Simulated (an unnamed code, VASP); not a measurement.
## NaF: VASP beside the unnamed code

POSCAR

```
NaF
1.0
    3.8680646607      0.0000000000      0.0000000000
   -1.9340323304      3.3498422596      0.0000000000
    0.0000000000      0.0000000000      4.5513806589
Na F
2 2
Direct
    0.3333333333      0.6666666667     -0.0625000000
    0.6666666667      0.3333333333      0.4375000000
    0.3333333333      0.6666666667      0.4375000000
    0.6666666667      0.3333333333      0.9375000000
```

File INCAR.step1:

```
PREC     = Accurate       # precision mode
ENCUT    = 520            # plane-wave cutoff, eV
ISMEAR   = 0              # smearing method
SIGMA    = 0.01           # smearing width, eV
LREAL    = F              # projectors in reciprocal space
LASPH    = T              # aspherical terms in the spheres
NELM     = 80             # most SCF steps
NBANDS   = 22             # bands
GGA      = PE             # functional
ALGO     = Normal         # electronic algorithm
EDIFF    = 1E-4           # SCF threshold, eV
LWAVE    = T              # write WAVECAR
LCHARG   = F              # write CHGCAR
```

The input INCAR.step2:

```
PREC     = Accurate       # precision mode
ENCUT    = 520            # plane-wave cutoff, eV
EDIFF    = 1E-7           # SCF threshold, eV
ISMEAR   = 0              # smearing method
SIGMA    = 0.01           # smearing width, eV
LREAL    = F              # projectors in reciprocal space
LASPH    = T              # aspherical terms in the spheres
NELM     = 80             # most SCF steps
ALGO     = Normal         # electronic algorithm
ISIF     = 2              # what is computed and relaxed
LWAVE    = F              # write WAVECAR
LCHARG   = F              # write CHGCAR
METAGGA  = R2SCAN         # meta-GGA
LMIXTAU  = T            
NBANDS   = 22             # bands
ISTART   = 1
```

File KPOINTS:

```
Automatic mesh
0
Gamma
  6 6 6
```

Input for the unnamed code:

```yaml
crystal:
  lattice:
    - [3.8680646607, 0.0, 0.0]
    - [-1.9340323304, 3.3498422596, 0.0]
    - [0.0, 0.0, 4.5513806589]
  atoms:
    - { symbol: Na, position: [0.3333333333, 0.6666666667, -0.0625] }
    - { symbol: Na, position: [0.6666666667, 0.3333333333, 0.4375] }
    - { symbol: F, position: [0.3333333333, 0.6666666667, 0.4375] }
    - { symbol: F, position: [0.6666666667, 0.3333333333, 0.9375] }
kpoints:
  mp_grid: { grid: [6, 6, 6] }
hamiltonian:
  xc: r2scan
scf:
  occupations: { method: fixed }
  n_extra_bands: 5
output:
  forces: true
  stress: true
  eigenvalues: true
```

Alike in both runs: task single point; functional r2SCAN; k mesh 6 × 6 × 6; no spin polarisation.

|  | VASP | unnamed code |
| --- | --- | --- |
| version | VASP 6.6.1 | unnamed code |
| potentials or method | VASP PAW PBE potentials, release 64 (Na_pv, F) | plane waves, PAW |
| plane-wave cutoff (eV) | 520 | 500 |
| occupations | gaussian, width 0.01 eV | fixed |
| valence electrons in the cell | 28 | 32 |

The unnamed code gave:

- gap on the k mesh at the Fermi level (eV): 6.34
- pressure (GPa): 0.0

Q: What did VASP give for the same quantities?

A: gap on the k mesh at the Fermi level (eV): 6.35; pressure (GPa): -0.5.

VASP's potentials were made for PBE, not for r2SCAN. VASP's potentials hold 28 valence electrons a cell and the unnamed code's 32, so a difference there can come from the potentials and not from the codes.

Run times:

|  | VASP | unnamed code |
| --- | --- | --- |
| wall time | not given | 2.2 s |
| run on | 1 core | 2 threads |
| processor | Intel Xeon 6975P-C (Granite Rapids) | Arm Neoverse V2 |
| launch command | `mpirun -np 1 vasp_std > vasp.out` | `dft run input.yaml --threads 2 --pin off --max-ram 2764MiB --backend cpu --events-out ev --progress --plain --runs-dir out` |

Each run was timed once on a host shared with other jobs, which can slow it. A run may also have computed things that aren't shown. The unnamed code was a development build. These times show the scale of the cost.
